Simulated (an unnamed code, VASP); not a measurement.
# ZrC in VASP and in the unnamed code

```xyz
8
Lattice="3.3303 0.0000 0.0000 -1.6651 2.8841 0.0000 0.0000 0.0000 10.8719" Properties=species:S:1:pos:R:3 pbc="T T T"
Zr    0.0000    0.0000    0.0000
Zr    0.0000    1.9227    2.7180
Zr    0.0000    0.0000    5.4359
Zr    1.6651    0.9614    8.1539
C     1.6651    0.9614    1.3590
C     1.6651    0.9614    4.0769
C     0.0000    1.9227    6.7949
C     0.0000    1.9227    9.5129
```

Alike in both runs: task relaxation of cell and atoms; functional PBE; k mesh 12 × 12 × 5; occupations gaussian, width 0.1 eV; no spin polarisation.

|  | VASP | unnamed code |
| --- | --- | --- |
| version | VASP 6.6.1 | unnamed code |
| potentials or method | VASP PAW PBE potentials, release 64 (Zr_sv, C) | scalar-relativistic, plane waves, PAW |
| plane-wave cutoff (eV) | 600 | 420 |
| valence electrons in the cell | 64 | 64 |

VASP gave:

* gap on the k mesh at the Fermi level, each at its own relaxed structure (eV): none
* relaxed volume (Å³/atom): 13.06

**Question.** What did the unnamed code give for the same quantities?

**Answer.** gap on the k mesh at the Fermi level, each at its own relaxed structure (eV): none; relaxed volume (Å³/atom): 13.05.

A gap of «none» marks a metal or a gap that the smearing closes.

Run times:

|  | VASP | unnamed code |
| --- | --- | --- |
| wall time | not given | 77 s |
| run on | 1 core | 1 thread |
| processor | Intel Xeon 6975P-C (Granite Rapids) | Arm Neoverse V1 |
| launch command | `mpirun -np 1 vasp_std > vasp.out` | `dft run input.yaml --threads 1 --pin off --max-ram 2560MiB --backend cpu --events-out ev --progress --plain --runs-dir out` |

Each run was timed once on a shared host, so it is rough. The unnamed code's time covers its whole relaxation, of 5 steps. The unnamed code was a development build.
